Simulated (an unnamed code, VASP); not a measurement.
## Two plane-wave programs on InCu3O3

```
In Cu O
1.0
     3.19042    1.84199    5.06012
    -3.19042    1.84199    5.06012
     0.00000   -3.68398    5.06012
In Cu O
2 6 6
Cartesian
  0.0000 0.0000 7.5902
  0.0000 0.0000 0.0000
  1.5952 0.9210 2.5301
  0.0000 1.8420 5.0601
  0.0000 -1.8420 2.5301
  1.5952 -0.9210 5.0601
  -1.5952 -0.9210 5.0601
  -1.5952 0.9210 2.5301
  -1.3186 1.4000 6.3251
  1.3186 -1.4000 8.8552
  1.8718 0.4420 6.3251
  -1.8718 -0.4420 8.8552
  0.5532 1.8420 8.8552
  -0.5532 -1.8420 6.3251
```

Alike in both runs: functional PBE; k mesh 3 × 3 × 3; occupations gaussian, width 0.15 eV; collinear spin.

The unnamed code relaxed the structure, and its values are those at the end. VASP's run is a single point on that final structure, the one shown.

|  | VASP | unnamed code |
| --- | --- | --- |
| version | VASP 6.6.1 | unnamed code |
| potentials or method | VASP PAW PBE potentials, release 64 (In_d, Cu_sv_GW, O) | scalar-relativistic, plane waves, PAW |
| plane-wave cutoff (eV) | 820 | 420 |
| valence electrons in the cell | 176 | 176 |

The unnamed code gave:

- gap on the k mesh at the Fermi level (eV): none
- pressure (GPa): 0.3
- rms of the force components (eV/Å): 0.005
- net moment per atom (μB): 0.00

Problem. What did VASP give for the same quantities?

Solution. gap on the k mesh at the Fermi level (eV): none; pressure (GPa): -0.3; rms of the force components (eV/Å): 0.008; net moment per atom (μB): 0.00.

A gap of «none» marks a metal or a gap that the smearing closes. The unnamed code's warnings: seeded moment not kept.

The k mesh is coarse, so the values compare programs but aren't converged.

Cost of the runs:

|  | unnamed code | VASP |
| --- | --- | --- |
| wall time | 89 s | not given |
| run on | 1 thread | 1 core |
| processor | Intel Xeon Platinum 8259CL (Skylake/Cascade Lake) | Intel Xeon Platinum 8559C (Emerald Rapids) |
| launch command | `dft run input.yaml --threads 1 --pin off --max-ram 2560MiB --backend cpu --events-out ev --progress --plain --runs-dir out` | `mpirun -np 1 vasp_std > vasp.out` |

Each run was timed once on a host shared with other jobs, which can slow it. The unnamed code's time covers its whole relaxation, of 5 steps. The unnamed code was a development build. These times show the scale of the cost.
